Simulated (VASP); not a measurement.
A run of VASP 6.6.1 is set up as follows.

Contents of INCAR:

```
SYSTEM = RbCl
ALGO = Normal
EDIFF = 1E-8
ENCUT = 500
GGA = CA
GGA_COMPAT = .FALSE.
IBRION = 6
ISIF = 3
ISMEAR = 0
LASPH = .TRUE.
LCHARG = .TRUE.
LREAL = .FALSE.
LWAVE = .FALSE.
NELM = 120
NFREE = 2
NSW = 1
POTIM = 0.015
PREC = Accurate
SIGMA = 0.01
```

KPOINTS

```
k-points
0
G
  6 6 6
  0 0 0
```

Contents of POSCAR:

```
RbCl
1.0
    0.0000000000      2.9391082772      2.9391082772
    2.9391082772      0.0000000000      2.9391082772
    2.9391082772      2.9391082772      0.0000000000
Rb Cl
1 1
Direct
    0.0000000000      0.0000000000      0.0000000000
    0.5000000000      0.5000000000      0.5000000000
```

Potentials or basis: VASP PAW LDA potentials, release 64 (Rb_sv, Cl).

Run with:

```sh
$ cat potpaw_LDA.64/Rb_sv/POTCAR potpaw_LDA.64/Cl/POTCAR > POTCAR
$ mpirun -np 1 vasp_std > vasp.out
```

(1) What does it give for the elastic constants C11, C12, C44?

(2) What does it give for the Voigt bulk modulus?

(3) What does it give for the highest phonon frequency at Γ, LO-TO splitting left out?

## Answers

(1) 168, 17, -3 GPa.

(2) 67 GPa.

(3) 215 cm⁻¹.

Pressure term: the cell is under a pressure of 10.2 GPa, the mean of the first three numbers on the first "in kB" line of OUTCAR. By convention, VASP's IBRION = 6 tables give the curvature of the energy in logarithmic strain, while the moduli and stability follow from the slopes of stress against strain. In a stressed cell the two differ by the pressure in the nine constants of the upper-left block (C11, C12, …, C33). So 10.2 GPa was added to those nine, and the others, such as C44, are unchanged. That makes C11 168 GPa in place of 158, and the Voigt bulk modulus 67 GPa in place of 57.

Caveat: the cell is under stress, which shifts elastic constants; the elastic tensor has a negative eigenvalue, so either the cell is unstable as it stands or the mesh is too thin.

Cost: the LDA elastic-constant run behind this (2 atoms in its input) took 2.2 min on one MPI rank of Intel Xeon 6975P-C (Granite Rapids). The host was shared, so the time is rough.
